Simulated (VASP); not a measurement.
Input of a VASP 6.6.1 run:

File INCAR:

```
SYSTEM = Re
ALGO = Normal
EDIFF = 1E-6
ENCUT = 520
GGA = PE
ISIF = 2
ISMEAR = 0
LASPH = .True.
LCHARG = .True.
LELF = .True.
LREAL = .False.
LVHAR = .True.
LWAVE = .False.
NBANDS = 14
NELM = 80
PREC = Accurate
SIGMA = 0.1
```

Contents of KPOINTS:

```
k-points
0
Gamma
  18 18 10
  0 0 0
```

The input POSCAR:

```
Re
1.0
    2.7748870829      0.0000000000      0.0000000000
   -1.3874435415      2.4031227065      0.0000000000
    0.0000000000      0.0000000000      4.4841279362
Re
2
Direct
    0.3333333333      0.6666666667      0.2500000000
    0.6666666667      0.3333333333      0.7500000000
```

Potentials or basis: VASP PAW PBE potentials, release 64 (Re).

Run with:

```sh
$ cat potpaw_PBE.64/Re/POTCAR > POTCAR
$ mpirun -np 1 vasp_std > vasp.out
```

What does it give for the pressure?

-0.6 GPa.

Estimate the band gap on the k mesh.

zero (bands 7 and 8 overlap by 3.08 eV).

Stress tensor (GPa, compression positive):
```
-0.50  0.00  0.00
 0.00 -0.50  0.00
 0.00  0.00 -0.65
```

Caveat: spin-orbit coupling is left out, which moves the levels of the heavy elements.

Cost: the PBE single point behind this (2 atoms in its input) took 81 s of wall time on one MPI rank of Intel Xeon 6975P-C (Granite Rapids). The host was shared with other jobs, which can slow a run.
